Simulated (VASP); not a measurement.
# ZnSe in VASP: a series of runs, part 2 of 2

VASP 6.6.1. The steps go on from the part before.

**3. Single point, PBE+D3(BJ) (layers slid over each other)**

File INCAR:

```
SYSTEM = ZnSe
ALGO = Normal ; DIPOL = 0.5 0.5 0.390
EDIFF = 1E-6 ; ENCUT = 400
GGA = PE ; GGA_COMPAT = .False.
IDIPOL = 3 ; ISIF = 2
ISMEAR = 0 ; IVDW = 12
LASPH = .True. ; LCHARG = .False.
LDIPOL = .True. ; LREAL = .False.
LWAVE = .False. ; NBANDS = 26
NELM = 120 ; NELMDL = -8
PREC = Accurate ; SIGMA = 0.05
```

File KPOINTS:

```
k-points
0
Gamma
  9 9 1
  0 0 0
```

File POSCAR:

```
ZnSe
1.0
    4.0653987105      0.0000000000      0.0000000000
   -2.0326993553      3.5207385598      0.0000000000
    0.0000000000      0.0000000000     18.0124956059
Zn Se
2 2
Direct
    0.3333333333      0.6666666667      0.2640526836
    1.3333333333     -0.3333333333      0.5308812180
    0.6666666667      0.3333333333      0.2498265703
    1.0000000000      0.0000000000      0.5166551047
```

Potentials or basis: VASP PAW PBE potentials, release 64 (Zn, Se).

Run with:

```console
> cat potpaw_PBE.64/Zn/POTCAR potpaw_PBE.64/Se/POTCAR > POTCAR
> mpirun -np 1 vasp_std > vasp.out
```

OUTCAR:

```text
SYSTEM = ZnSe
   EDIFF = 1E-6
   ENCUT = 400
   GGA = PE
   ISIF = 2
   ISMEAR = 0
   IVDW = 12
   LASPH = .True.
   LREAL = .False.
   NELM = 120
   NELMDL = -8
   PREC = Accurate
 IVDW          = 12

 ion  position               nearest neighbor table
   1  0.333  0.667  0.264-   3 2.36   3 2.36   3 2.36
   2  0.333  0.667  0.531-   4 2.36   4 2.36   4 2.36
   3  0.667  0.333  0.250-   1 2.36   1 2.36   1 2.36
   4  0.000  0.000  0.517-   2 2.36   2 2.36   2 2.36

  LATTYP: Found a hexagonal cell.
 ALAT       =     4.0653987105
 C/A-ratio  =     4.4306836521

  Lattice vectors:

 A1 = (   4.0653987105,   0.0000000000,   0.0000000000)
 A2 = (  -2.0326993553,   3.5207385598,   0.0000000000)
 A3 = (   0.0000000000,   0.0000000000,  18.0124956059)

Analysis of symmetry for initial positions (statically):
=====================================================================
 Subroutine PRICEL returns:
 Original cell was already a primitive cell.

 Routine SETGRP: Setting up the symmetry group for a
 hexagonal supercell.

 Subroutine GETGRP returns: Found  6 space group operations
 (whereof  6 operations were pure point group operations)
 out of a pool of 24 trial point group operations.

The static configuration has the point symmetry C_3v.

Analysis of symmetry for dynamics (positions and initial velocities):
=====================================================================
 Subroutine PRICEL returns:
 Original cell was already a primitive cell.

 Routine SETGRP: Setting up the symmetry group for a
 hexagonal supercell.

 Subroutine GETGRP returns: Found  6 space group operations
 (whereof  6 operations were pure point group operations)
 out of a pool of 24 trial point group operations.

The dynamic configuration has the point symmetry C_3v.

 Subroutine INISYM returns: Found  6 space group operations
 (whereof  6 operations are pure point group operations),
 and found     1 'primitive' translations

----------------------------------------------------------------------------------------

                                     Primitive cell

  volume of cell :     257.8166

  direct lattice vectors                    reciprocal lattice vectors
     4.065398711  0.000000000  0.000000000     0.245978334  0.142015657  0.000000000
    -2.032699355  3.520738560  0.000000000     0.000000000  0.284031314  0.000000000
     0.000000000  0.000000000 18.012495606     0.000000000  0.000000000  0.055517016

  length of vectors
     4.065398711  4.065398711 18.012495606     0.284031314  0.284031314  0.055517016

  position of ions in fractional coordinates (direct lattice)
     0.333333333  0.666666667  0.264052684
     0.333333333  0.666666667  0.530881218
     0.666666667  0.333333333  0.249826570
     0.000000000  0.000000000  0.516655105

  ion indices of the primitive-cell ions
   primitive index   ion index
                 1           1
                 2           2
                 3           3
                 4           4

----------------------------------------------------------------------------------------

 KPOINTS: k-points
[... 30 lines left out ...]
  0.111111  0.111111  0.000000      6.000000
  0.222222  0.111111  0.000000     12.000000
  0.333333  0.111111  0.000000     12.000000
  0.444444  0.111111  0.000000      6.000000
  0.222222  0.222222  0.000000      6.000000
  0.333333  0.222222  0.000000     12.000000
  0.333333  0.333333  0.000000      2.000000
   k-points           NKPTS =     12   k-points in BZ     NKDIM =     12   number of bands    NBANDS=     26
   number of dos      NEDOS =    301   number of ions     NIONS =      4
   total plane-waves  NPLWV =  94080
   dimension x,y,z NGX =    28 NGY =   28 NGZ =  120
   dimension x,y,z NGXF=    56 NGYF=   56 NGZF=  240
   ions per type =               2   2
   NGX,Y,Z   is equivalent  to a cutoff of  11.45, 11.45, 11.08 a.u.
   NGXF,Y,Z  is equivalent  to a cutoff of  22.90, 22.90, 22.15 a.u.
 SYSTEM =  ZnSe
   PREC   = accura    normal or accurate (medium, high low for compatibility)
   ISTART =      0    job   : 0-new  1-cont  2-samecut
   ICHARG =      2    charge: 1-file 2-atom 10-const
   ISPIN  =      1    spin polarized calculation?
   LNONCOLLINEAR =      F non collinear calculations
   LSORBIT =      F    spin-orbit coupling
   LASPH  =      T    aspherical Exc in radial PAW
   ENCUT  =  400.0 eV  29.40 Ry    5.42 a.u.   6.63  6.63 29.37*2*pi/ulx,y,z
   NELM   =    120;   NELMIN=  2; NELMDL= -8     # of ELM steps
   EDIFF  = 0.1E-05   stopping-criterion for ELM
   LREAL  =      F    real-space projection
   EDIFFG = 0.1E-04   stopping-criterion for IOM
   NSW    =      0    number of steps for IOM
   IBRION =     -1    ionic relax: 0-MD 1-quasi-New 2-CG
   NFREE  =      0    steps in history (QN), initial steepest desc. (CG)
   ISIF   =      2    stress and relaxation
   ISYM   =      2    0-nonsym 1-usesym 2-fastsym
   POTIM  = 0.5000    time-step for ionic-motion
   TEBEG  =    0.0;   TEEND  =   0.0 temperature during run
   PSTRESS=    0.0 pullay stress
   NELECT =      36.0000    total number of electrons
   NUPDOWN=      -1.0000    fix difference up-down
   EMIN   =  10.00;   EMAX   =-10.00  energy-range for DOS
   EFERMI =   0.00;   METHOD = LEGACY
   ISMEAR =     0;   SIGMA  =   0.05  broadening in eV -4-tet -1-fermi 0-gaus
   EFERMI_NEDOS =   21; number of points for ismear=-14 and -15
   IALGO  =     38    algorithm
   IMIX   =      4    mixing-type and parameters
     AMIX     =   0.40;   BMIX     =  1.00
     AMIX_MAG =   1.60;   BMIX_MAG =  1.00
  volume/ion in A,a.u.               =      64.45       434.96
  Fermi-wavevector in a.u.,A,eV,Ry     =   0.849321  1.604985  9.814519  0.721347
  Thomas-Fermi vector in A             =   1.965124
   LORBIT       =      0    0 simple, 1 ext, 2 COOP (PROOUT), +10 PAW based schemes
   GGA     = PE    functional components
   LHFCALC =     F    Hartree Fock is set to
   AEXX    =    0.0000 exact exchange contribution
   IVDW    =    12    specifies the selected vdW correction
   LEPSILON=     F    determine dielectric tensor
   LRPA    =     F    only Hartree local field effects (RPA)
 non-spin polarized calculation
 Gauss-broadening in eV      SIGMA  =   0.05
  energy-cutoff  :      400.00
  volume of cell :      257.82
 maximum number of plane-waves:      4763
 NGX is ok and might be reduce to    28
   NGX = 13   NGY = 13   NGZ = 59

 number of electron      35.9999998 magnetization

 dipolmoment           0.000000      0.000000     -0.084930 electrons x Angstroem

 Free energy of the ion-electron system (eV)
  ---------------------------------------------------
  ext. energy  EPLUGINS =         0.00000000
  ---------------------------------------------------
  free energy    TOTEN  =       -11.09111639 eV

  energy without entropy =      -11.09111639  energy(sigma->0) =      -11.09111639

 E-fermi :  -2.9051     XC(G=0):  -4.2086

 val. band max:       -3.1688418337   @ k =   0.0000   0.0000   0.0000
 cond. band min:      -1.8373835249   @ k =   0.0000   0.0000   0.0000
 fundamental gap:      1.3314583088
 Fermi energy:        -2.9051491900

 k-point     1 :       0.0000    0.0000    0.0000
  band No.  band energies     occupation
      1     -15.9306      2.00000
      2     -15.3953      2.00000
      3     -10.0335      2.00000
      4     -10.0335      2.00000
      5      -9.5954      2.00000
      6      -9.5954      2.00000
[... 337 lines left out ...]
     25       4.5990      0.00000
     26       4.7887      0.00000

------------------------ aborting loop because EDIFF is reached ----------------------------------------

 vacuum level on the upper side and lower side of the slab       (xc-potential included)        -0.672         0.330

 Edisp (eV)   -0.65776

 E8    (eV) :    -0.2801

  FORCE on cell =-STRESS in cart. coord.  units (eV):
  Direction    XX          YY          ZZ          XY          YZ          ZX
  --------------------------------------------------------------------------------------
  -------------------------------------------------------------------------------------
  Total      -0.05257    -0.05257    -0.54495     0.00000     0.00000    -0.00000
  in kB      -0.32670    -0.32670    -3.38652     0.00000     0.00000    -0.00000
  external pressure =       -1.35 kB  Pullay stress =        0.00 kB

 VOLUME and BASIS-vectors are now :
 -----------------------------------------------------------------------------
  energy-cutoff  :      400.00
  volume of cell :      257.82
      direct lattice vectors                 reciprocal lattice vectors
     4.065398711  0.000000000  0.000000000     0.245978334  0.142015657  0.000000000
    -2.032699355  3.520738560  0.000000000     0.000000000  0.284031314  0.000000000
     0.000000000  0.000000000 18.012495606     0.000000000  0.000000000  0.055517016

 POSITION                                       TOTAL-FORCE (eV/Angst)
 -----------------------------------------------------------------------------------
     -0.00000      2.34716      4.75625        -0.000000      0.000000      0.051625
     -0.00000      2.34716      9.56250         0.000000     -0.000000     -0.021446
      2.03270      1.17358      4.50000         0.000000      0.000000      0.033488
      0.00000      0.00000      9.30625         0.000000      0.000000     -0.063667
 -----------------------------------------------------------------------------------
    total drift:                               -0.000016      0.000008      0.001887

  FREE ENERGIE OF THE ION-ELECTRON SYSTEM (eV)
  ---------------------------------------------------
  free  energy   TOTEN  =       -11.7488769954 eV

  energy  without entropy=      -11.7488769954  energy(sigma->0) =      -11.74887700

 vacuum level on the upper side and lower side of the slab         1.786         2.837
```

It took 77 s on 1 thread of Intel Xeon Platinum 8559C (Emerald Rapids), shared host; peak memory 0.32 GiB.

What came out:

```yaml
Free_energy: -11.7489 eV
Largest_force: 0.064 eV/Å
Band_gap_on_the_k_mesh: 1.33 eV
Dispersion_energy_per_atom: -0.164 eV
```

Forces on the atoms (eV/Å):
```
Zn   0.000  0.000  0.052
Zn   0.000  0.000 -0.021
Se   0.000  0.000  0.033
Se   0.000  0.000 -0.064
```

Caveat: the cell differs from its parent crystal (layers slid over each other).
